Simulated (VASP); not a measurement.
Ca3Y2, 5 atoms in the cell. Symmetry: Pm-3m, No. 221, cubic system. The conventional cell has a = 5.774 Å, b = 5.774 Å, c = 5.774 Å, α = 90.00°, β = 90.00°, γ = 90.00°. Ca (site symmetry 4/mmm) has 2 Y at 2.89 Å within 3.8 Å. Within 3.8 Å of Y (site symmetry m-3m) lie 6 Ca at 2.89 Å. Y (site symmetry m-3m) has 12 Ca at 4.08 Å and 8 Y at 5.00 Å within 5.4 Å. The cell was generated, and may not be a known phase.

* Program: VASP 6.6.1
* Task: single point
* Functional: PBE
* Potentials or basis: VASP PAW PBE potentials, release 64 (Ca_sv, Y_sv)
* Cutoff: 500 eV
* k mesh: 3 × 3 × 3
* Occupations: gaussian, width 0.2 eV
* Spin: no spin polarisation
* Dipole correction: no
* Further INCAR settings: ALGO = Normal; EDIFF = 1e-06; NBANDS = 34

Potentials or basis: VASP PAW PBE potentials, release 64 (Ca_sv, Y_sv).

Run with:

```console
$ cat potpaw_PBE.64/Ca_sv/POTCAR potpaw_PBE.64/Y_sv/POTCAR > POTCAR
$ mpirun -np 1 vasp_std > vasp.out
```

Hardware: 1 thread of Intel Xeon 8481C, with other jobs on the host.

Problem. Estimate the wall time of this run.

Solution. It took 57 s on 1 thread of Intel Xeon 8481C (shared host), peak memory 0.26 GiB. Counts: scf iterations 17, k points 4.
